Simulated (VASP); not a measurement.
A run of VASP 6.6.1 is set up as follows.

File INCAR:

```
  ALGO = Normal
  EDIFF = 1E-6
  ENCUT = 600
  GGA_COMPAT = False
  ISIF = 2
  ISMEAR = 0
  LASPH = True
  LCHARG = False
  LREAL = False
  LWAVE = False
  NBANDS = 16
  NELM = 120
  PREC = Accurate
  SIGMA = 0.1
```

File KPOINTS:

```
k-points
0
Gamma
  9 9 4
```

File POSCAR:

```
B2SbN
1.0
    2.8643545316      0.0000000000      0.0000000000
   -1.4321772658      2.4806037898      0.0000000000
    0.0000000000      0.0000000000      7.6198488889
B Sb N
2 1 1
Direct
    0.3333333333      0.6666666667      0.0000000000
    0.6666666667      0.3333333333      0.5000000000
    0.3333333333      0.6666666667      0.5000000000
    0.6666666667      0.3333333333      0.0000000000
```

Potentials or basis: VASP PAW LDA potentials, release 64 (B, Sb, N).

The run is started by

```sh
$ cat potpaw_LDA.64/B/POTCAR potpaw_LDA.64/Sb/POTCAR potpaw_LDA.64/N/POTCAR > POTCAR
$ mpirun -np 1 vasp_std > vasp.out
```

(1) What does it give for the pressure?

(2) Predict the band gap on the k mesh.

Results:

(1) 79.5 GPa.

(2) zero (bands 8 and 9 overlap by 1.56 eV).

Caveat: the stress differs along the axes, from -1 to 120 GPa; spin-orbit coupling is left out, which moves the levels of the heavy elements.

The LDA single point behind this (4 atoms in its input) took 36 s of wall time on one MPI rank of Intel Xeon 8481C. The host was shared with other jobs.
